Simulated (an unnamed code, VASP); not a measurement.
Te in VASP and in the unnamed code

```
Te
1.0
     8.65970    0.00000    0.00000
     0.00000    8.65970    0.00000
     0.00000    0.00000    3.10921
Te
6
Direct
  0.24701 0.25299 0.00000
  0.25299 0.75299 0.00000
  0.75299 0.74701 0.00000
  0.74701 0.24701 0.00000
  0.00000 0.00000 0.00000
  0.50000 0.50000 0.00000
```

Alike in both runs: functional PBE; k mesh 2 × 2 × 6; occupations gaussian, width 0.1 eV; no spin polarisation.

The unnamed code relaxed the structure, and its values are those at the end. VASP's run is a single point on that final structure, the one shown.

```csv
,VASP,unnamed code
version,VASP 6.6.1,unnamed code
potentials or method,"VASP PAW PBE potentials, release 64 (Te)","scalar-relativistic, plane waves, PAW"
plane-wave cutoff (eV),520,420
valence electrons in the cell,36,96
```

VASP gave:

- gap on the k mesh at the Fermi level (eV): none
- pressure (GPa): -0.1

Q: What did the unnamed code give for the same quantities?

A: gap on the k mesh at the Fermi level (eV): none; pressure (GPa): 0.0.

A gap of «none» marks a metal or a gap that the smearing closes. VASP's potentials hold 36 valence electrons a cell and the unnamed code's 96, so a difference there can come from the potentials and not from the codes.

The k mesh is coarse, so the values compare programs but aren't converged. Neither program's run includes spin-orbit coupling.

Run times:

- unnamed code: 96 s of wall time on 1 thread of an Arm Neoverse V2, started by `dft run input.yaml --threads 1 --pin off --max-ram 2560MiB --backend cpu --events-out ev --progress --plain --runs-dir out`.

Each run was timed once on a host shared with other jobs, which can slow it. The unnamed code's time covers its whole relaxation, of 13 steps. The unnamed code was a development build. These times show the scale of the cost.
